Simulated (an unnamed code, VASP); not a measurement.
## SiC: VASP beside the unnamed code

```
CELL_PARAMETERS angstrom
3.09398 0.00000 0.00000
-1.54699 2.67946 0.00000
0.00000 0.00000 5.28575
ATOMIC_POSITIONS crystal
Si 0.33333 0.66667 0.00562
Si 0.66667 0.33333 0.50562
C 0.33333 0.66667 0.37938
C 0.66667 0.33333 0.87938
```

Alike in both runs: functional LDA; k mesh 12 × 12 × 6; occupations gaussian, width 0.05 eV; no spin polarisation.

The unnamed code relaxed the structure, and its values are those at the end. VASP's run is a single point on that final structure, the one shown.

|  | VASP | unnamed code |
| --- | --- | --- |
| version | VASP 6.6.1 | unnamed code |
| potentials or method | VASP PAW LDA potentials, release 64 (Si, C), cutoff 520 eV | scalar-relativistic, plane waves, PAW |
| valence electrons in the cell | 16 | 16 |

```csv
,VASP,unnamed code,unnamed code less VASP
gap on the k mesh at the Fermi level (eV),2.03,2.05,+0.017
least direct gap on the mesh (eV),4.08,4.09,+0.011
pressure (GPa),-14.5,-14.9,-0.37
```

LDA's correlation is that of Perdew and Zunger in VASP and of Perdew and Wang (1992) in the unnamed code. The unnamed code's warnings: stress scf threshold loose.

Cost of the runs:

- unnamed code: 33 s of wall time on 1 thread of an Arm Neoverse N1, started by `dft run input.yaml --threads 1 --pin off --max-ram 2048MiB --backend cpu --events-out ev --progress --plain --runs-dir out`.

Each run was timed once on a host shared with other jobs, which can slow it. The unnamed code's time covers its whole relaxation, of 4 steps. The unnamed code was a development build.
